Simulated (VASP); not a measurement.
Here is a VASP 6.6.1 calculation.

INCAR

```
SYSTEM = TiO
ALGO = Normal ; EDIFF = 1E-6
ENCUT = 600 ; GGA = PS
GGA_COMPAT = .FALSE. ; ISIF = 2
ISMEAR = 0 ; LASPH = .TRUE.
LCHARG = .TRUE. ; LELF = .TRUE.
LREAL = .FALSE. ; LVHAR = .TRUE.
LWAVE = .FALSE. ; NBANDS = 56
NELM = 120 ; PREC = Accurate
SIGMA = 0.1
```

File KPOINTS:

```
k-points
0
G
  6 6 4
  0 0 0
```

The input POSCAR:

```
TiO
1.0
    4.6016337947     -2.0612574837      0.0034481245
    4.6016337947      2.0612574837      0.0034481245
   -1.7336162065      0.0000000000      5.5078409617
Ti O
5 5
Direct
    0.0000000000      0.0000000000      0.5000000000
    0.3353955535      0.3353955535      0.1710186175
    0.6646044465      0.6646044465      0.8289813825
    0.3484189975      0.3484189975      0.6760469600
    0.6515810025      0.6515810025      0.3239530400
    0.1696840465      0.1696840465      0.3426374036
    0.8303159535      0.8303159535      0.6573625964
    0.1701048671      0.1701048671      0.8323813604
    0.8298951329      0.8298951329      0.1676186396
    0.5000000000      0.5000000000      0.0000000000
```

Potentials or basis: VASP PAW PBE potentials, release 64 (Ti_sv, O).

Run with:

```bash
$ cat potpaw_PBE.64/Ti_sv/POTCAR potpaw_PBE.64/O/POTCAR > POTCAR
$ mpirun -np 1 vasp_std > vasp.out
```

What does it give for the largest force?

0.041 eV/Å.

Predict the band gap on the k mesh.

zero (bands 45 and 46 overlap by 0.93 eV).

Predict the pressure.

0.2 GPa.

Stress tensor (GPa, compression positive):
```
0.19 0.00 0.08
0.00 0.30 0.00
0.08 0.00 0.15
```

Caveat: the PAW data sets were made with another functional, which shifts forces and pressure a little; semilocal functionals often make such compounds metallic where correlation or magnetic order opens a gap, which also shifts bond lengths.

Cost: the PBEsol single point behind this (10 atoms in its input) took 8.4 min of wall time on one MPI rank of virtual AMD Turin. The host was shared with other jobs, which can slow a run.
